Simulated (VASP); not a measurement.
Write the native input for VASP 6.6.1 that does the following.

| Quantity | Value |
| --- | --- |
| Task | single point |
| Functional | PBE |
| Potentials or basis | VASP PAW PBE potentials, release 64 (Gd, N) |
| Cutoff | 520 eV |
| k mesh | 18 × 18 × 18 |
| Occupations | gaussian, width 0.1 eV |
| Spin | collinear spin, ferromagnetic start |
| Starting moments | [7.53, 0.0] μB |
| Dipole correction | no |
| Further INCAR settings | ALGO = Normal; EDIFF = 1e-07; NBANDS = 22 |

The structure of GdN lies in POSCAR:

```
GdN
1.0
    3.3989072594      0.0000000000      0.0000000000
   -1.6994536297      2.9435400317      0.0000000000
    0.0000000000      0.0000000000      3.0903969248
Gd N
1 1
Direct
    0.3333333333      0.6666666667      0.5000000000
    0.0000000000      0.0000000000      0.0000000000
```

The cell was generated, and may not be a known phase.

These files were run (other wordings do the same):

INCAR

```
PREC = Accurate
ENCUT = 520
EDIFF = 1E-7
ISMEAR = 0
SIGMA = 0.1
LREAL = False
LASPH = True
NELM = 150
ALGO = Normal
ISIF = 2
LWAVE = False
LCHARG = True
ISPIN = 2
MAGMOM = 7.53 0
LORBIT = 11
LMAXMIX = 6
GGA = PE
LELF = True
LVHAR = True
NBANDS = 22
```

KPOINTS

```
regular mesh
0
Gamma
  18 18 18
```

Potentials or basis: VASP PAW PBE potentials, release 64 (Gd, N).

Command:

```console
$ cat potpaw_PBE.64/Gd/POTCAR potpaw_PBE.64/N/POTCAR > POTCAR
$ mpirun -np 1 vasp_std > vasp.out
```

It gave:

| Quantity | Value |
| --- | --- |
| Pressure | 0.1 GPa |
| Band gap on the k mesh | 0.02 eV |
| Net moment | 7.00 μB per cell |
| Site moments | Gd +6.79; N -0.05 μB |
| Valence electrons inside the program's atomic spheres | Gd 15.27; N 3.63 |

Caveat: spin-orbit coupling is left out, which moves the levels of the heavy elements; a cell with one magnetic atom can't hold antiferromagnetic order, which such compounds often take; semilocal functionals describe open f shells poorly, which spoils levels, moments and volumes.

Wall time 23 min on 1 thread of Intel(R) Xeon(R) Processor (Emerald Rapids), on a shared host, peak memory 0.53 GiB.
